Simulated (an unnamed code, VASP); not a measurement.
One calculation of Li4NbO4, two programs

File INCAR:

```
SYSTEM = Li4NbO4
PREC     = Accurate       ! precision mode
ENCUT    = 520            ! plane-wave cutoff, eV
EDIFF    = 1E-6           ! SCF threshold, eV
ISMEAR   = 0              ! smearing method
SIGMA    = 0.05           ! smearing width, eV
LREAL    = .False.        ! projectors in reciprocal space
LASPH    = .True.         ! aspherical terms in the spheres
NELM     = 80             ! most SCF steps
ALGO     = Normal         ! electronic algorithm
ISIF     = 2              ! what is computed and relaxed
LWAVE    = .False.        ! write WAVECAR
LCHARG   = .False.        ! write CHGCAR
GGA      = PS             ! functional
NBANDS   = 34             ! bands
```

Contents of KPOINTS:

```
Automatic mesh
0
Gamma
  10 10 10
  0 0 0
```

File POSCAR:

```
Li4NbO4
1.0
   -3.8119495391      3.8119495391      1.6301049253
    3.8119495391     -3.8119495391      1.6301049253
    3.8119495391      3.8119495391     -1.6301049253
Li Nb O
4 1 4
Direct
    0.3341549847      0.0510831738      0.3852381585
    0.8426719780      0.3341549847      0.1768269627
    0.1573280220      0.6658450153      0.8231730373
    0.6658450153      0.8426719780      0.5085169933
    0.0000000000      0.0000000000      0.0000000000
    0.7589255465      0.0797104317      0.8386359782
    0.9202895683      0.7589255465      0.6792151148
    0.0797104317      0.2410744535      0.3207848852
    0.2410744535      0.9202895683      0.1613640218
```

Input for the unnamed code:

```yaml
crystal:
  lattice:
    - [-3.8119495391, 3.8119495391, 1.6301049253]
    - [3.8119495391, -3.8119495391, 1.6301049253]
    - [3.8119495391, 3.8119495391, -1.6301049253]
  atoms:
    - { symbol: Li, position: [0.3341549847, 0.0510831738, 0.3852381585] }
    - { symbol: Li, position: [0.842671978, 0.3341549847, 0.1768269627] }
    - { symbol: Li, position: [0.157328022, 0.6658450153, 0.8231730373] }
    - { symbol: Li, position: [0.6658450153, 0.842671978, 0.5085169933] }
    - { symbol: Nb, position: [0.0, 0.0, 0.0] }
    - { symbol: O, position: [0.7589255465, 0.0797104317, 0.8386359782] }
    - { symbol: O, position: [0.9202895683, 0.7589255465, 0.6792151148] }
    - { symbol: O, position: [0.0797104317, 0.2410744535, 0.3207848852] }
    - { symbol: O, position: [0.2410744535, 0.9202895683, 0.1613640218] }
basis:
  ecutwfc: 420
kpoints:
  mp_grid: { grid: [10, 10, 10] }
hamiltonian:
  xc: pbesol
  pseudopotentials: { kind: paw, paw: { folder: soft_1 } }
scf:
  occupations: { method: gaussian, width: 0.05 }
output:
  forces: true
  stress: true
  eigenvalues: true
```

Alike in both runs: task single point; functional PBEsol; k mesh 10 × 10 × 10; occupations gaussian, width 0.05 eV; no spin polarisation.

|  | VASP | unnamed code |
| --- | --- | --- |
| version | VASP 6.6.1 | unnamed code |
| potentials or method | VASP PAW PBE potentials, release 64 (Li_sv, Nb_sv, O) | scalar-relativistic, plane waves, PAW |
| plane-wave cutoff (eV) | 520 | 420 |
| valence electrons in the cell | 49 | 49 |

|  | VASP | unnamed code | unnamed code less VASP |
| --- | --- | --- | --- |
| rms of the force components (eV/Å) | 5.850 | 4.930 | -0.9199 |

VASP's potentials were made for PBE, not for PBEsol, and the unnamed code warns of the same on its side. Atom by atom the forces differ by 0.927 eV/Å (rms over components).

Noted on VASP's run: the cutoff is under 1.25 times that of the potentials, so the pressure is a little rough.

Cost of the runs:

|  | unnamed code | VASP |
| --- | --- | --- |
| wall time | 20 s | not given |
| run on | 4 threads | 1 core |
| processor | Arm Neoverse V2 | Intel Xeon 6975P-C (Granite Rapids) |
| launch command | `dft run input.yaml --threads 4 --pin off --max-ram 8192MiB --backend cpu --events-out ev --progress --plain --runs-dir out` | `mpirun -np 1 vasp_std > vasp.out` |

Each time is that of a single run on a host shared with other jobs, which can slow it. A time includes anything else that the run computed. The unnamed code was a development build. These times show the scale of the cost.
